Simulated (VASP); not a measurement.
Wanted: the native input for a VASP 6.6.1 run.

| Quantity | Value |
| --- | --- |
| Task | single point |
| Functional | PBEsol |
| Potentials or basis | VASP PAW PBE potentials, release 64 (Ta_pv, As, H) |
| Cutoff | 520 eV |
| k mesh | 5 × 5 × 5 |
| Occupations | gaussian, width 0.1 eV |
| Spin | no spin polarisation |
| Dipole correction | no |
| Further INCAR settings | LREAL = Auto; ALGO = Fast; EDIFF = 1e-06; NBANDS = 96 |

The structure of Ta10As10H (a cell with a defect) lies in POSCAR:

```
Ta10As10H
1.0
    3.4287004766      6.8574009532      0.0000000000
    6.8574009532     -3.4287004766      0.0000000000
   -5.1430507149     -1.7143502383     -5.7911322123
Ta As H
10 10 1
Direct
    0.1956103985      0.9030398289      1.0017103879
    0.3951212518      0.3007111200      0.9996895014
    0.5935433224      0.7020200077      0.9990741951
    0.7950449082      0.1014097231      0.9990642904
    0.9941703765      0.5034064027      0.9997557609
    0.2442092553      0.2518436200      0.4993751483
    0.4448985061      0.6522598380      0.5002177017
    0.6447729122      0.0519023626      0.4993847320
    0.8443851252      0.4513612001      0.4995556055
    0.0446562907      0.8526117967      0.4995270821
    0.0135665295      0.1246253148      0.8378990935
    0.2138272096      0.5176832744      0.8378317481
    0.4164060088      0.9224923305      0.8377931266
    0.6123323364      0.3197357682      0.8350941185
    0.8109161590      0.7196745758      0.8378871116
    0.6584328091      0.6691523238      0.3318375516
    0.8624324605      0.0698430725      0.3352889103
    0.0629336239      0.4671155064      0.3319197081
    0.2634750170      0.8701304805      0.3371505758
    0.4632246917      0.2713249891      0.3370733358
    1.0286180360      0.7373765499      0.6694533434
```

This cell differs from its parent crystal: with an interstitial atom, then relaxed in part.

These files were run (other wordings do the same):

INCAR

```
ALGO = Fast
EDIFF = 1E-6
ENCUT = 520
GGA = PS
ISIF = 2
ISMEAR = 0
KPAR = 4
LASPH = T
LCHARG = F
LREAL = Auto
LWAVE = F
NBANDS = 96
NELM = 80
PREC = Accurate
SIGMA = 0.1
```

KPOINTS

```
k-points
0
Gamma
  5 5 5
```

Potentials or basis: VASP PAW PBE potentials, release 64 (Ta_pv, As, H).

The run is started by

```sh
$ cat potpaw_PBE.64/Ta_pv/POTCAR potpaw_PBE.64/As/POTCAR potpaw_PBE.64/H/POTCAR > POTCAR
$ mpirun -np 4 vasp_std > vasp.out
```

Results of the run:

The pressure is 1.8 GPa. The largest force is 0.009 eV/Å and the band gap on the k mesh is zero (an odd number of electrons rules out a gap without spin polarisation).

Caveat: the cell differs from its parent crystal (with an interstitial atom, then relaxed in part); the PAW data sets were made with another functional, which shifts forces and pressure a little; spin-orbit coupling is left out, which moves the levels of the heavy elements; an odd number of electrons without spin polarisation forces a metal; a magnetic or distorted state may lie lower.

Run time: 47 min on 4 MPI ranks on Oxide Virtual Turin-like Processor, with other jobs on the host, peak memory 1.4 GiB a rank.
